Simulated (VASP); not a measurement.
Wanted: the native input for a VASP 6.6.1 run.

```yaml
Task: single point
Functional: PBE
Potentials_or_basis: VASP PAW PBE potentials, release 64 (B, Bi_d, N)
Cutoff: 600 eV
k_mesh: 2 × 2 × 3
Occupations: gaussian, width 0.15 eV
Spin: no spin polarisation
Dipole_correction: no
Further_INCAR_settings: ALGO = Normal; EDIFF = 1e-06; NBANDS = 49
```

The structure of Bi4BN3 lies in POSCAR:

```
Bi4BN3
1.0
    3.6211769657     -5.0897962622      0.0000000000
    3.6211769657      5.0897962622      0.0000000000
    0.0000000000      0.0000000000      3.6984350343
B Bi N
1 4 3
Direct
    0.0000000000      0.0000000000      0.0000000000
    0.2502223538      0.7497776462      0.0000000000
    0.2443256054      0.2443256054      0.5000000000
    0.7556743946      0.7556743946      0.5000000000
    0.7497776462      0.2502223538      0.0000000000
    0.5000000000      0.5000000000      0.0000000000
    0.5000000000      0.0000000000      0.5000000000
    0.0000000000      0.5000000000      0.5000000000
```

The cell was generated, and may not be a known phase.

The input as run:

INCAR

```
SYSTEM = Bi4BN3
PREC = Accurate
ENCUT = 600
EDIFF = 1E-6
ISMEAR = 0
SIGMA = 0.15
LREAL = .False.
LASPH = .True.
NELM = 120
ALGO = Normal
ISIF = 2
LWAVE = .False.
LCHARG = .False.
GGA = PE
NBANDS = 49
GGA_COMPAT = .False.
```

KPOINTS

```
regular mesh
0
Gamma
  2 2 3
  0 0 0
```

Potentials or basis: VASP PAW PBE potentials, release 64 (B, Bi_d, N).

Launch:

```bash
$ cat potpaw_PBE.64/B/POTCAR potpaw_PBE.64/Bi_d/POTCAR potpaw_PBE.64/N/POTCAR > POTCAR
$ mpirun -np 1 vasp_std > vasp.out
```

Results of the run:

- Pressure: -0.2 GPa
- Largest force: 0.072 eV/Å
- Band gap on the k mesh: zero (bands 39 and 40 overlap by 0.72 eV)

Caveat: the k points lie up to 0.57 Å⁻¹ apart, too coarse for converged energies and pressures of a metal; spin-orbit coupling is left out, which moves the levels of the heavy elements.

It took 65 s on 1 thread of Intel Xeon 8481C, with other jobs on the host, peak memory 0.27 GiB.
